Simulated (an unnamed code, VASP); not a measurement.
# One calculation of CdS, two programs

The input POSCAR:

```
CdS
1.0
    4.2611695877      0.0000000000      0.0000000000
   -2.1305847939      3.6902811128      0.0000000000
    0.0000000000      0.0000000000      5.8041729400
Cd S
1 1
Direct
    0.0000000000      0.0000000000      0.4426919200
    0.6666666667      0.3333333333      0.4343080800
```

File INCAR.step1:

```
SYSTEM = CdS
PREC = Accurate ; ENCUT = 520
EDIFF = 1E-5 ; ISMEAR = -1
SIGMA = 0.05 ; LREAL = .False.
LASPH = .True. ; NELM = 60
ALGO = Normal ; ISIF = 2
LWAVE = .True. ; LCHARG = .False.
GGA = PE ; NBANDS = 16
```

Contents of INCAR.step2:

```
SYSTEM = CdS
PREC = Accurate ; ENCUT = 520
EDIFF = 1E-6 ; ISMEAR = -1
SIGMA = 0.05 ; LREAL = .False.
LASPH = .True. ; NELM = 60
ALGO = Normal ; ISIF = 2
LWAVE = .False. ; LCHARG = .False.
METAGGA = R2SCAN ; LHFCALC = .True.
AEXX = 0.5 ; LMIXTAU = .True.
PRECFOCK = Normal ; ISTART = 1
NBANDS = 16
```

Contents of KPOINTS:

```
Automatic mesh
0
Gamma
  4 4 3
  0 0 0
```

The input input:

```
crystal:
  lattice:
    - [4.2611695877, 0.0, 0.0]
    - [-2.1305847939, 3.6902811128, 0.0]
    - [0.0, 0.0, 5.80417294]
  atoms:
    - { symbol: Cd, position: [0.0, 0.0, 0.44269192] }
    - { symbol: S, position: [0.6666666667, 0.3333333333, 0.43430808] }
hamiltonian:
  xc: r2scan50
  pseudopotentials: { kind: paw }
kpoints:
  mp_grid: { grid: [4, 4, 3] }
  band_path:
    path:
      - [[0.0, 0.0, 0.0], [0.5, 0.0, 0.0], [0.3333333333, 0.3333333333, 0.0], [0.0, 0.0, 0.0], [0.0, 0.0, 0.5], [0.5, 0.0, 0.5], [0.3333333333, 0.3333333333, 0.5], [0.0, 0.0, 0.5]]
      - [[0.5, 0.0, 0.5], [0.5, 0.0, 0.0]]
      - [[0.3333333333, 0.3333333333, 0.0], [0.3333333333, 0.3333333333, 0.5]]
    npoints: 4
scf:
  occupations: { method: fermi_dirac, width: 0.05 }
  n_extra_bands: 6
output:
  forces: true
  stress: true
  eigenvalues: true
  fatbands: false
  write_density: true
  write_potential: true
  elf: true
  volumetric_format: npy
```

Alike in both runs: functional r2SCAN50; k mesh 4 × 4 × 3; occupations fermi-dirac, width 0.05 eV; no spin polarisation.

|  | VASP | unnamed code |
| --- | --- | --- |
| version | VASP 6.6.1 | unnamed code |
| potentials or method | VASP PAW PBE potentials, release 64 (Cd, S) | unnamed-code PAW |
| plane-wave cutoff (eV) | 520 | 500 |
| valence electrons in the cell | 18 | 26 |
| task | single point | band structure |

|  | VASP | unnamed code | unnamed code less VASP |
| --- | --- | --- | --- |
| gap on the k mesh at the Fermi level (eV) | 5.05 | 5.01 | -0.042 |
| least direct gap on the mesh (eV) | 5.06 | 5.01 | -0.043 |
| pressure (GPa) | -1.3 | -1.3 | -0.06 |
| traceless stress, the component that is largest in VASP (GPa) | 1.18 | 1.33 | +0.142 |
| rms of the force components (eV/Å) | 0.017 | 0.018 | +0.0013 |

VASP's potentials were made for PBE, not for r2SCAN50. Atom by atom the forces differ by 0.001 eV/Å (rms over components). VASP's potentials hold 18 valence electrons a cell and the unnamed code's 26, so a difference there can come from the potentials and not from the codes.

The k mesh is coarse, so the values compare programs but aren't converged.

Time and hardware:

|  | VASP | unnamed code |
| --- | --- | --- |
| wall time | not given | 34 s |
| run on | 1 core | 2 threads |
| processor | AMD EPYC 7R13 (Zen 3) | AMD EPYC 7R13 (Zen 3) |
| GPUs | none | 1 NVIDIA H100 GPU |
| launch command | `mpirun -np 1 vasp_std > vasp.out` | not recorded |

Each run was timed once on a host shared with other jobs, which can slow it. A time includes anything else that the run computed. The unnamed code was a development build.
